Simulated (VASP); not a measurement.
Write the native input for VASP 6.6.1 that does the following.

| Item | Value |
| --- | --- |
| Task | single point |
| Functional | PBE |
| Potentials or basis | VASP PAW PBE potentials, release 64 (Hf_pv, C) |
| Cutoff | 600 eV |
| k mesh | 4 × 4 × 3 |
| Occupations | gaussian, width 0.2 eV |
| Spin | no spin polarisation |
| Dipole correction | no |
| Further INCAR settings | ALGO = Normal; EDIFF = 1e-06; NBANDS = 37 |

The structure of HfC4 lies in POSCAR:

```
HfC4
1.0
    5.0767426654      0.0000000000      0.0000000000
   -2.5383713327      4.3965881167      0.0000000000
    0.0000000000      0.0000000000      6.4672390727
Hf C
2 8
Direct
    0.6666666667      0.3333333333      0.0000000000
    0.0000000000      0.0000000000      0.0000000000
    0.8530853751      0.1469146249      0.5000000000
    0.8530853751      0.7061707501      0.5000000000
    0.2938292499      0.1469146249      0.5000000000
    0.2354084305      0.7645915695      0.0000000000
    0.2354084305      0.4708168610      0.0000000000
    0.5291831390      0.7645915695      0.0000000000
    0.0000000000      0.0000000000      0.3746629910
    0.0000000000      0.0000000000      0.6253370090
```

The cell was generated, and may not be a known phase.

One way to write it, as run:

INCAR

```
ALGO = Normal
EDIFF = 1E-6
ENCUT = 600
GGA = PE
GGA_COMPAT = F
ISIF = 2
ISMEAR = 0
LASPH = T
LCHARG = F
LREAL = F
LWAVE = F
NBANDS = 37
NELM = 120
PREC = Accurate
SIGMA = 0.2
```

KPOINTS

```
k-points
0
Gamma
  4 4 3
```

Potentials or basis: VASP PAW PBE potentials, release 64 (Hf_pv, C).

The run is started by

```bash
$ cat potpaw_PBE.64/Hf_pv/POTCAR potpaw_PBE.64/C/POTCAR > POTCAR
$ mpirun -np 1 vasp_std > vasp.out
```

Results of the run:

```yaml
Pressure: -0.1 GPa
Largest_force: 0.125 eV/Å
Band_gap_on_the_k_mesh: zero (bands 26 and 27 overlap by 0.83 eV)
```

Caveat: spin-orbit coupling is left out, which moves the levels of the heavy elements.

Wall time 41 s on 1 thread of Intel Xeon 8481C, on a shared host, peak memory 0.3 GiB.
